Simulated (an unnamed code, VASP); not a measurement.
# Two plane-wave programs on BaTlBr3

POSCAR

```
BaTlBr3
1.0
    6.2293863489      0.0000000000      0.0000000000
    0.0000000000      6.2293863489      0.0000000000
    0.0000000000      0.0000000000      6.2916802123
Tl Ba Br
1 1 3
Direct
    0.0000000000      0.0000000000      0.0000000000
    0.5000000000      0.5000000000      0.5000000000
    0.5000000000      0.5000000000      0.0000000000
    0.5000000000      0.0000000000      0.5000000000
    0.0000000000      0.5000000000      0.5000000000
```

INCAR.step1

```
ALGO = Normal
EDIFF = 1E-5
ENCUT = 520
GGA = PE
ISIF = 2
ISMEAR = 0
LASPH = True
LCHARG = False
LREAL = False
LWAVE = True
NBANDS = 30
NELM = 80
PREC = Accurate
SIGMA = 0.01
```

Contents of INCAR.step2:

```
ALGO = Normal
EDIFF = 1E-6
ENCUT = 520
GGA = PE
HFSCREEN = 0.2079
ISIF = 2
ISMEAR = 0
ISTART = 1
LASPH = True
LCHARG = False
LHFCALC = True
LREAL = False
LWAVE = False
NBANDS = 30
NELM = 80
PREC = Accurate
PRECFOCK = Fast
SIGMA = 0.01
```

The input KPOINTS:

```
k-points
0
Gamma
  2 2 2
```

Input for the unnamed code:

```yaml
crystal:
  lattice:
    - [6.2293863489, 0.0, 0.0]
    - [0.0, 6.2293863489, 0.0]
    - [0.0, 0.0, 6.2916802123]
  atoms:
    - { symbol: Tl, position: [0.0, 0.0, 0.0] }
    - { symbol: Ba, position: [0.5, 0.5, 0.5] }
    - { symbol: Br, position: [0.5, 0.5, 0.0] }
    - { symbol: Br, position: [0.5, 0.0, 0.5] }
    - { symbol: Br, position: [0.0, 0.5, 0.5] }
kpoints:
  mp_grid: { grid: [2, 2, 2] }
  band_path:
    path: [[0.0, 0.0, 0.0], [0.0, 0.5, 0.0], [0.5, 0.5, 0.0], [0.5, 0.5, 0.5]]
    npoints: 1
hamiltonian:
  xc: hse06
scf:
  occupations: { method: fixed }
  n_extra_bands: 5
output:
  forces: true
  stress: true
  eigenvalues: true
```

Change from the starting cell: uniaxial_z strain +1.0%.

Alike in both runs: task single point; functional HSE06; k mesh 2 × 2 × 2; no spin polarisation.

```csv
,VASP,unnamed code
version,VASP 6.6.1,unnamed code
potentials or method,"VASP PAW PBE potentials, release 64 (Tl_d, Ba_sv, Br)","plane waves, PAW"
plane-wave cutoff (eV),520,420
occupations,"gaussian, width 0.01 eV",fixed
valence electrons in the cell,44,44
```

VASP gave:

| Property | Result |
| --- | --- |
| gap on the k mesh at the Fermi level (eV) | 4.03 |
| pressure (GPa) | 0.5 |
| traceless stress, the component that is largest in VASP (GPa) | -0.26 |

**Question.** What did the unnamed code give for the same quantities?

**Answer.** gap on the k mesh at the Fermi level (eV): 4.02; pressure (GPa): 0.3; traceless stress, the component that is largest in VASP (GPa): -0.24.

The unnamed code's warnings: stress exchange threshold loose, stress scf threshold loose.

The k mesh is coarse, so the values compare programs but aren't converged. Spin-orbit coupling is off throughout.

Run times:

- unnamed code: 32 s of wall time on 4 threads of an Arm Neoverse V1, started by `dft run input.yaml --threads 4 --pin off --max-ram 4608MiB --backend cpu --events-out ev --progress --plain --runs-dir out`.

Each run was timed once on a host shared with other jobs, which can slow it. A time includes anything else that the run computed. The unnamed code was a development build. These times show the scale of the cost.
